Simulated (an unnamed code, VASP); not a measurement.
# YSi2: VASP beside the unnamed code

```xyz
3
Lattice="3.8500 0.0000 0.0000 -1.9250 3.3342 0.0000 0.0000 0.0000 4.1400" Properties=species:S:1:pos:R:3 pbc="T T T"
Y     1.9074    3.3328    4.1398
Si   -0.0296    2.2827    2.1395
Si    1.9057    1.0904    2.0501
```

Alike in both runs: task single point; functional LDA; k mesh 6 × 6 × 5; occupations methfessel-paxton of order 1, width 0.1 eV; no spin polarisation.

|  | VASP | unnamed code |
| --- | --- | --- |
| version | VASP 6.6.1 | unnamed code |
| potentials or method | VASP PAW LDA potentials, release 64 (Y_sv, Si), cutoff 520 eV | plane waves, PAW |
| valence electrons in the cell | 19 | 19 |

|  | VASP | unnamed code | unnamed code less VASP |
| --- | --- | --- | --- |
| pressure (GPa) | 5.6 | 5.5 | -0.05 |
| traceless stress, the component that is largest in VASP (GPa) | -9.60 | -9.60 | +0.002 |
| rms of the force components (eV/Å) | 0.635 | 0.634 | -0.0009 |

LDA's correlation is that of Perdew and Zunger in VASP and of Perdew and Wang (1992) in the unnamed code. Atom by atom the forces differ by 0.001 eV/Å (rms over components). The unnamed code's warnings: stress scf threshold loose.
